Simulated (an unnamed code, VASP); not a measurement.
# Two plane-wave programs on InAs

The input INCAR:

```
  ALGO = Normal
  DIPOL = 0.5 0.5 0.418
  EDIFF = 1E-6
  ENCUT = 400
  GGA = PE
  GGA_COMPAT = F
  IDIPOL = 3
  ISIF = 2
  ISMEAR = 0
  IVDW = 12
  LASPH = T
  LCHARG = T
  LDIPOL = T
  LELF = T
  LREAL = F
  LVACPOTAV = T
  LVHAR = T
  LWAVE = F
  NBANDS = 86
  NELM = 120
  NELMDL = -8
  PREC = Accurate
  SIGMA = 0.1
```

File KPOINTS:

```
k-points
0
Gamma
  2 3 1
```

POSCAR

```
InAs
1.0
    8.6438581911      0.0000000000      0.0000000000
    0.0000000000      6.1121307426      0.0000000000
    0.0000000000      0.0000000000     26.9207936434
In As
8 8
Direct
    0.2500000000      0.5000000000      0.2971680592
    0.7500000000      0.5000000000      0.2971680592
    0.5000000000      0.0000000000      0.3774392644
    0.0000000000      0.0000000000      0.3774392644
    0.7491063775      0.5064928456      0.4623581369
    0.2489527530      0.5080263119      0.4628351355
    0.0001659285     -0.0582264471      0.5233792649
    0.4962840668     -0.0566369230      0.5233280055
    0.5000000000      0.2500000000      0.2971680592
    0.0000000000      0.2500000000      0.2971680592
    0.7500000000      0.7500000000      0.3774392644
    0.2500000000      0.7500000000      0.3774392644
   -0.0006116364      0.2574369287      0.4579434671
    0.4986607619      0.2579554293      0.4576068489
    0.2485667328      0.7219926243      0.5493519263
    0.7483894142      0.7259765074      0.5478032660
```

Input for the unnamed code:

```yaml
crystal:
  lattice:
    - [8.6438581911, 0.0, 0.0]
    - [0.0, 6.1121307426, 0.0]
    - [0.0, 0.0, 26.9207936434]
  atoms:
    - { symbol: In, position: [0.25, 0.5, 0.2971680592] }
    - { symbol: In, position: [0.75, 0.5, 0.2971680592] }
    - { symbol: As, position: [0.5, 0.25, 0.2971680592] }
    - { symbol: As, position: [0.0, 0.25, 0.2971680592] }
    - { symbol: In, position: [0.5, 0.0, 0.3774392644] }
    - { symbol: In, position: [0.0, 0.0, 0.3774392644] }
    - { symbol: As, position: [0.75, 0.75, 0.3774392644] }
    - { symbol: As, position: [0.25, 0.75, 0.3774392644] }
    - { symbol: In, position: [0.7491063775, 0.5064928456, 0.4623581369] }
    - { symbol: In, position: [0.248952753, 0.5080263119, 0.4628351355] }
    - { symbol: As, position: [-0.0006116364, 0.2574369287, 0.4579434671] }
    - { symbol: As, position: [0.4986607619, 0.2579554293, 0.4576068489] }
    - { symbol: In, position: [0.0001659285, -0.0582264471, 0.5233792649] }
    - { symbol: In, position: [0.4962840668, -0.056636923, 0.5233280055] }
    - { symbol: As, position: [0.2485667328, 0.7219926243, 0.5493519263] }
    - { symbol: As, position: [0.7483894142, 0.7259765074, 0.547803266] }
basis:
  ecutwfc: 420
kpoints:
  mp_grid: { grid: [2, 3, 1] }
hamiltonian:
  xc: pbe
  dispersion: d3bj
scf:
  occupations: { method: gaussian, width: 0.1 }
output:
  forces: true
  eigenvalues: true
  write_density: true
  volumetric_format: npy
efield:
  axis: 3
  dipole_correction: true
  ramp_width: 0.04
```

Alike in both runs: task single point; functional PBE; dispersion D3(BJ); k mesh 2 × 3 × 1; occupations gaussian, width 0.1 eV; no spin polarisation.

|  | VASP | unnamed code |
| --- | --- | --- |
| version | VASP 6.6.1 | unnamed code |
| potentials or method | VASP PAW PBE potentials, release 64 (In_d, As) | scalar-relativistic, plane waves, PAW |
| plane-wave cutoff (eV) | 400 | 420 |
| valence electrons in the cell | 144 | 224 |

|  | VASP | unnamed code | unnamed code less VASP |
| --- | --- | --- | --- |
| gap on the k mesh at the Fermi level (eV) | 0.48 | 0.49 | +0.005 |
| least direct gap on the mesh (eV) | 0.48 | 0.49 | +0.005 |
| rms of the force components (eV/Å) | 0.361 | 0.361 | +0.0004 |

VASP's potentials hold 144 valence electrons a cell and the unnamed code's 224, so a difference there can come from the potentials and not from the codes.

Cost of the runs:

- unnamed code: 25 s of wall time on 4 threads of an Arm Neoverse V2, started by `dft run input.yaml --threads 4 --pin off --max-ram 10240MiB --backend cpu --events-out ev --progress --plain --runs-dir out`.

Each run was timed once on a shared host, so it is rough. A run may also have computed things that aren't shown. The unnamed code was a development build. These times show the scale of the cost.
